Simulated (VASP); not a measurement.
# GaCo (Pm-3m) in VASP: notebook

GaCo is run at these levels: LDA; tasks: single point.

All numbers are computed with VASP 6.6.1; they aren't measurements. Logs are shortened: lines on timing, memory, paths and dates and some standing lists are left out, and cuts for length are marked.

## (1) The cell of the first run

Symmetry: Pm-3m, No. 221, cubic system. The conventional cell has a = 2.883 Å, b = 2.883 Å, c = 2.883 Å, α = 90.00°, β = 90.00°, γ = 90.00°. Ga (site symmetry m-3m) has 8 Co at 2.50 Å and 6 Ga at 2.88 Å within 3.3 Å. Within 3.3 Å of Co (site symmetry m-3m) lie 8 Ga at 2.50 Å and 6 Co at 2.88 Å.

## (2) Single point, LDA

File INCAR:

```
SYSTEM = GaCo
ALGO = Normal ; EDIFF = 1E-6
ENCUT = 600 ; GGA_COMPAT = .False.
ISIF = 2 ; ISMEAR = 0
LASPH = .True. ; LCHARG = .False.
LREAL = .False. ; LWAVE = .False.
NBANDS = 18 ; NELM = 120
PREC = Accurate ; SIGMA = 0.05
```

File KPOINTS:

```
k-points
0
Gamma
  12 12 12
  0 0 0
```

File POSCAR:

```
GaCo
1.0
    2.8831002815      0.0000000000      0.0000000000
    0.0000000000      2.8831002815      0.0000000000
    0.0000000000      0.0000000000      2.8831002815
Ga Co
1 1
Direct
    0.5000000000      0.5000000000      0.5000000000
    0.0000000000      0.0000000000      0.0000000000
```

Potentials or basis: VASP PAW LDA potentials, release 64 (Ga_d, Co).

On the command line:

```sh
$ cat potpaw_LDA.64/Ga_d/POTCAR potpaw_LDA.64/Co/POTCAR > POTCAR
$ mpirun -np 1 vasp_std > vasp.out
```

OUTCAR:

```text
SYSTEM = GaCo
   EDIFF = 1E-6
   ENCUT = 600
   ISIF = 2
   ISMEAR = 0
   LASPH = .True.
   LREAL = .False.
   NELM = 120
   PREC = Accurate

 ion  position               nearest neighbor table
   1  0.500  0.500  0.500-   2 2.50   2 2.50   2 2.50   2 2.50   2 2.50   2 2.50   2 2.50   2 2.50

   2  0.000  0.000  0.000-   1 2.50   1 2.50   1 2.50   1 2.50   1 2.50   1 2.50   1 2.50   1 2.50

  LATTYP: Found a simple cubic cell.
 ALAT       =     2.8831002815

  Lattice vectors:

 A1 = (   2.8831002815,   0.0000000000,   0.0000000000)
 A2 = (   0.0000000000,   2.8831002815,   0.0000000000)
 A3 = (   0.0000000000,   0.0000000000,   2.8831002815)

Analysis of symmetry for initial positions (statically):
=====================================================================
 Subroutine PRICEL returns:
 Original cell was already a primitive cell.

 Routine SETGRP: Setting up the symmetry group for a
 simple cubic supercell.

 Subroutine GETGRP returns: Found 48 space group operations
 (whereof 48 operations were pure point group operations)
 out of a pool of 48 trial point group operations.

The static configuration has the point symmetry O_h .

Analysis of symmetry for dynamics (positions and initial velocities):
=====================================================================
 Subroutine PRICEL returns:
 Original cell was already a primitive cell.

 Routine SETGRP: Setting up the symmetry group for a
 simple cubic supercell.

 Subroutine GETGRP returns: Found 48 space group operations
 (whereof 48 operations were pure point group operations)
 out of a pool of 48 trial point group operations.

The dynamic configuration has the point symmetry O_h .

 Subroutine INISYM returns: Found 48 space group operations
 (whereof 48 operations are pure point group operations),
 and found     1 'primitive' translations

----------------------------------------------------------------------------------------

                                     Primitive cell

  volume of cell :      23.9651

  direct lattice vectors                    reciprocal lattice vectors
     2.883100281  0.000000000  0.000000000     0.346848844  0.000000000  0.000000000
     0.000000000  2.883100281  0.000000000     0.000000000  0.346848844  0.000000000
     0.000000000  0.000000000  2.883100281     0.000000000  0.000000000  0.346848844

  length of vectors
     2.883100281  2.883100281  2.883100281     0.346848844  0.346848844  0.346848844

  position of ions in fractional coordinates (direct lattice)
     0.500000000  0.500000000  0.500000000
     0.000000000  0.000000000  0.000000000

  ion indices of the primitive-cell ions
   primitive index   ion index
                 1           1
                 2           2

----------------------------------------------------------------------------------------

 KPOINTS: k-points

Automatic generation of k-mesh.
 Grid dimensions read from file:
 generate k-points for:   12   12   12

 Generating k-lattice:

  Cartesian coordinates                     Fractional coordinates (reciprocal lattice)
     0.028904070  0.000000000  0.000000000     0.083333333  0.000000000  0.000000000
     0.000000000  0.028904070  0.000000000     0.000000000  0.083333333  0.000000000
     0.000000000  0.000000000  0.028904070     0.000000000  0.000000000  0.083333333

  Length of vectors
     0.028904070  0.028904070  0.028904070

  Shift w.r.t. Gamma in fractional coordinates (k-lattice)
     0.000000000  0.000000000  0.000000000

 Subroutine IBZKPT returns following result:
 ===========================================

 Found     84 irreducible k-points:

 Following reciprocal coordinates:
            Coordinates               Weight
  0.000000  0.000000  0.000000      1.000000
  0.083333  0.000000  0.000000      6.000000
  0.166667  0.000000  0.000000      6.000000
  0.250000  0.000000  0.000000      6.000000
  0.333333  0.000000  0.000000      6.000000
  0.416667  0.000000  0.000000      6.000000
[... 16 lines left out ...]
  0.333333  0.333333  0.000000     12.000000
  0.416667  0.333333  0.000000     24.000000
 [... further k-points ...]
   k-points           NKPTS =     84   k-points in BZ     NKDIM =     84   number of bands    NBANDS=     18
   number of dos      NEDOS =    301   number of ions     NIONS =      2
   total plane-waves  NPLWV =  13824
   dimension x,y,z NGX =    24 NGY =   24 NGZ =   24
   dimension x,y,z NGXF=    48 NGYF=   48 NGZF=   48
   ions per type =               1   1
   NGX,Y,Z   is equivalent  to a cutoff of  13.84, 13.84, 13.84 a.u.
   NGXF,Y,Z  is equivalent  to a cutoff of  27.68, 27.68, 27.68 a.u.
 SYSTEM =  GaCo
   PREC   = accura    normal or accurate (medium, high low for compatibility)
   ISTART =      0    job   : 0-new  1-cont  2-samecut
   ICHARG =      2    charge: 1-file 2-atom 10-const
   ISPIN  =      1    spin polarized calculation?
   LNONCOLLINEAR =      F non collinear calculations
   LSORBIT =      F    spin-orbit coupling
   LASPH  =      T    aspherical Exc in radial PAW
   ENCUT  =  600.0 eV  44.10 Ry    6.64 a.u.   5.76  5.76  5.76*2*pi/ulx,y,z
   NELM   =    120;   NELMIN=  2; NELMDL= -5     # of ELM steps
   EDIFF  = 0.1E-05   stopping-criterion for ELM
   LREAL  =      F    real-space projection
   EDIFFG = 0.1E-04   stopping-criterion for IOM
   NSW    =      0    number of steps for IOM
   IBRION =     -1    ionic relax: 0-MD 1-quasi-New 2-CG
   NFREE  =      0    steps in history (QN), initial steepest desc. (CG)
   ISIF   =      2    stress and relaxation
   ISYM   =      2    0-nonsym 1-usesym 2-fastsym
   POTIM  = 0.5000    time-step for ionic-motion
   TEBEG  =    0.0;   TEEND  =   0.0 temperature during run
   PSTRESS=    0.0 pullay stress
   NELECT =      22.0000    total number of electrons
   NUPDOWN=      -1.0000    fix difference up-down
   EMIN   =  10.00;   EMAX   =-10.00  energy-range for DOS
   EFERMI =   0.00;   METHOD = LEGACY
   ISMEAR =     0;   SIGMA  =   0.05  broadening in eV -4-tet -1-fermi 0-gaus
   EFERMI_NEDOS =   21; number of points for ismear=-14 and -15
   IALGO  =     38    algorithm
   IMIX   =      4    mixing-type and parameters
     AMIX     =   0.40;   BMIX     =  1.00
     AMIX_MAG =   1.60;   BMIX_MAG =  1.00
  volume/ion in A,a.u.               =      11.98        80.86
  Fermi-wavevector in a.u.,A,eV,Ry     =   1.591070  3.006686 34.443203  2.531504
  Thomas-Fermi vector in A             =   2.689667
   LORBIT       =      0    0 simple, 1 ext, 2 COOP (PROOUT), +10 PAW based schemes
   GGA     = CA    functional components
   LHFCALC =     F    Hartree Fock is set to
   AEXX    =    0.0000 exact exchange contribution
   IVDW    =     0    specifies the selected vdW correction
   LEPSILON=     F    determine dielectric tensor
   LRPA    =     F    only Hartree local field effects (RPA)
 non-spin polarized calculation
 Gauss-broadening in eV      SIGMA  =   0.05
  energy-cutoff  :      600.00
  volume of cell :       23.97
 maximum number of plane-waves:       840
 NGX is ok and might be reduce to    24

 number of electron      22.0000019 magnetization

 Free energy of the ion-electron system (eV)
  ---------------------------------------------------
  ext. energy  EPLUGINS =         0.00000000
  ---------------------------------------------------
  free energy    TOTEN  =       -12.45326746 eV

  energy without entropy =      -12.45149118  energy(sigma->0) =      -12.45237932

 E-fermi :   9.4443     XC(G=0): -13.5085

 val. band max:        9.4302865814   @ k =   0.4167   0.4167   0.0833
 cond. band min:       9.4530855276   @ k =   0.5000   0.4167   0.1667
 fundamental gap:      0.0227989462
 Fermi energy:         9.4442699858

 k-point     1 :       0.0000    0.0000    0.0000
  band No.  band energies     occupation
      1      -5.7869      2.00000
      2      -5.7869      2.00000
      3      -5.4490      2.00000
      4      -5.4490      2.00000
      5      -5.4490      2.00000
      6      -2.5745      2.00000
[... 10 lines left out ...]
     17      21.7090      0.00000
     18      32.3461      0.00000

 k-point     2 :       0.0833    0.0000    0.0000
  band No.  band energies     occupation
      1      -5.7833      2.00000
      2      -5.7687      2.00000
      3      -5.4555      2.00000
      4      -5.4555      2.00000
      5      -5.4475      2.00000
      6      -2.4439      2.00000
[... 10 lines left out ...]
     17      22.5144      0.00000
     18      31.2559      0.00000

 k-point     3 :       0.1667    0.0000    0.0000
  band No.  band energies     occupation
      1      -5.7736      2.00000
      2      -5.7203      2.00000
      3      -5.4734      2.00000
      4      -5.4734      2.00000
      5      -5.4434      2.00000
      6      -2.0519      2.00000
[... 10 lines left out ...]
     17      25.0498      0.00000
     18      29.4669      0.00000

 k-point     4 :       0.2500    0.0000    0.0000
  band No.  band energies     occupation
      1      -5.7603      2.00000
      2      -5.6566      2.00000
      3      -5.4977      2.00000
      4      -5.4977      2.00000
      5      -5.4378      2.00000
      6      -1.4008      2.00000
[... 10 lines left out ...]
     17      27.2070      0.00000
     18      27.2070      0.00000

 k-point     5 :       0.3333    0.0000    0.0000
  band No.  band energies     occupation
      1      -5.7470      2.00000
      2      -5.5951      2.00000
      3      -5.5218      2.00000
      4      -5.5218      2.00000
      5      -5.4322      2.00000
      6      -0.5023      2.00000
[... 10 lines left out ...]
     17      25.0627      0.00000
     18      25.0627      0.00000

 k-point     6 :       0.4167    0.0000    0.0000
  band No.  band energies     occupation
      1      -5.7373      2.00000
      2      -5.5514      2.00000
      3      -5.5394      2.00000
      4      -5.5394      2.00000
      5      -5.4282      2.00000
      6       0.6017      2.00000
[... 10 lines left out ...]
     17      23.1551      0.00000
     18      23.1551      0.00000

 k-point     7 :       0.5000    0.0000    0.0000
  band No.  band energies     occupation
      1      -5.7337      2.00000
      2      -5.5458      2.00000
      3      -5.5458      2.00000
      4      -5.5357      2.00000
      5      -5.4267      2.00000
      6       1.5032      2.00000
[... 10 lines left out ...]
     17      22.0432      0.00000
     18      22.9986      0.00000

 k-point     8 :       0.0833    0.0833    0.0000
  band No.  band energies     occupation
      1      -5.7728      2.00000
      2      -5.7575      2.00000
      3      -5.4629      2.00000
      4      -5.4562      2.00000
      5      -5.4522      2.00000
      6      -2.3136      2.00000
[... 10 lines left out ...]
     17      22.9021      0.00000
     18      29.4495      0.00000
[... 229 lines left out ...]
     17      27.2000      0.00000
     18      27.3652      0.00000

 k-point    20 :       0.3333    0.2500    0.0000
  band No.  band energies     occupation
      1      -5.6833      2.00000
      2      -5.6246      2.00000
      3      -5.5261      2.00000
      4      -5.4935      2.00000
      5      -5.4923      2.00000
      6       0.5494      2.00000
[... 10 lines left out ...]
     17      25.7935      0.00000
     18      26.3614      0.00000

 k-point    21 :       0.4167    0.2500    0.0000
  band No.  band energies     occupation
      1      -5.6740      2.00000
      2      -5.6535      2.00000
      3      -5.5457      2.00000
      4      -5.4941      2.00000
      5      -5.4454      2.00000
      6       1.5265      2.00000
[... 10 lines left out ...]
     17      24.3219      0.00000
     18      25.3820      0.00000

 k-point    22 :       0.5000    0.2500    0.0000
  band No.  band energies     occupation
      1      -5.6701      2.00000
      2      -5.6647      2.00000
      3      -5.5530      2.00000
      4      -5.4942      2.00000
      5      -5.4283      2.00000
      6       2.1895      2.00000
[... 10 lines left out ...]
     17      23.6055      0.00000
     18      24.9187      0.00000

 k-point    23 :       0.3333    0.3333    0.0000
  band No.  band energies     occupation
      1      -5.6769      2.00000
      2      -5.6632      2.00000
      3      -5.5319      2.00000
      4      -5.5201      2.00000
      5      -5.4279      2.00000
      6       1.3157      2.00000
[... 10 lines left out ...]
     17      25.7634      0.00000
     18      25.8712      0.00000

 k-point    24 :       0.4167    0.3333    0.0000
  band No.  band energies     occupation
      1      -5.7085      2.00000
      2      -5.6566      2.00000
      3      -5.5490      2.00000
      4      -5.5265      2.00000
      5      -5.3792      2.00000
      6       2.1711      2.00000
[... 10 lines left out ...]
     17      25.1178      0.00000
     18      25.2001      0.00000

 [... further k-points ...]
[... 5 lines left out ...]
  --------------------------------------------------------------------------------------
  -------------------------------------------------------------------------------------
  Total       -2.0714028     -2.0714028     -2.0714028      0.0000000      0.0000000     -0.0000000
  in kB     -138.4828208   -138.4828208   -138.4828208      0.0000000      0.0000000     -0.0000000
  external PRESSURE =    -138.4828208 kB  Pullay stress =       0.0000000 kB

 VOLUME and BASIS-vectors are now :
 -----------------------------------------------------------------------------
  energy-cutoff  :      600.00
  volume of cell :       23.97
      direct lattice vectors                 reciprocal lattice vectors
     2.883100281  0.000000000  0.000000000     0.346848844  0.000000000  0.000000000
     0.000000000  2.883100281  0.000000000     0.000000000  0.346848844  0.000000000
     0.000000000  0.000000000  2.883100281     0.000000000  0.000000000  0.346848844

 POSITION                                       TOTAL-FORCE (eV/Angst)
 -----------------------------------------------------------------------------------
      1.44155      1.44155      1.44155         0.000000      0.000000      0.000000
      0.00000      0.00000      0.00000         0.000000      0.000000      0.000000
 -----------------------------------------------------------------------------------
    total drift:                                0.000000      0.000000     -0.000000

  FREE ENERGIE OF THE ION-ELECTRON SYSTEM (eV)
  ---------------------------------------------------
  free  energy   TOTEN  =       -12.4532674602 eV

  energy  without entropy=      -12.4514911767  energy(sigma->0) =      -12.45237932
```

Run time: 41 s. Hardware: 1 thread of Intel Xeon 8481C, shared host; peak memory 0.16 GiB.

Results:

| Item | Value |
| --- | --- |
| Free energy | -12.4533 eV |
| Pressure | -13.8 GPa |
| Band gap on the k mesh | zero (bands 11 and 12 overlap by 1.56 eV) |

Caveat: the cell stands under tension; the run has no spin polarisation.

(Part 1 of 2 ends here.)

The gap in the log of VASP goes by the Fermi energy; the results here count the filled bands.